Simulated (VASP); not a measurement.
A run of VASP 6.6.1:

File INCAR:

```
SYSTEM = Te2Mo
PREC = Accurate ; ENCUT = 520
EDIFF = 1E-6 ; ISMEAR = -1
SIGMA = 0.05 ; LREAL = .FALSE.
LASPH = .TRUE. ; NELM = 80
ALGO = Normal ; ISIF = 2
LWAVE = .FALSE. ; LCHARG = .FALSE.
GGA = B5 ; ALDAX = 1.0
AGGAX = 1.0 ; AGGAC = 1.0
ALDAC = 0.0 ; IVDW = 12
VDW_S6 = 1.0 ; VDW_S8 = 2.6996
VDW_A1 = 0.4298 ; VDW_A2 = 4.2359
NBANDS = 35
```

KPOINTS

```
Automatic mesh
0
G
  4 8 1
  0 0 0
```

Contents of POSCAR:

```
Te2Mo
1.0
    6.3189123666      0.0000000000      0.0000000000
    0.0000000000      3.4570439464      0.0000000000
   -0.0851657613      0.0000000000     35.9330919416
Te Mo
4 2
Direct
    0.4292511000      0.7500000000      0.5407035800
    0.5707489000      0.2500000000      0.4592964200
    0.9208478700      0.2500000000      0.5565273200
    0.0791521300      0.7500000000      0.4434726800
    0.1813475600      0.2500000000      0.4974653700
    0.8186524400      0.7500000000      0.5025346300
```

Potentials or basis: VASP PAW PBE potentials, release 64 (Te, Mo_sv).

Command:

```console
$ cat potpaw_PBE.64/Te/POTCAR potpaw_PBE.64/Mo_sv/POTCAR > POTCAR
$ mpirun -np 1 vasp_std > vasp.out
```

Hardware: 1 thread of Intel(R) Xeon(R) 6975P-C (Granite Rapids) (shared host).

Task: How long does it take, and how much memory?

Result: Wall time 10 min on 1 thread of Intel(R) Xeon(R) 6975P-C (Granite Rapids), with other jobs on the host, peak memory 0.93 GiB. Counts: scf iterations 32, k points 15.
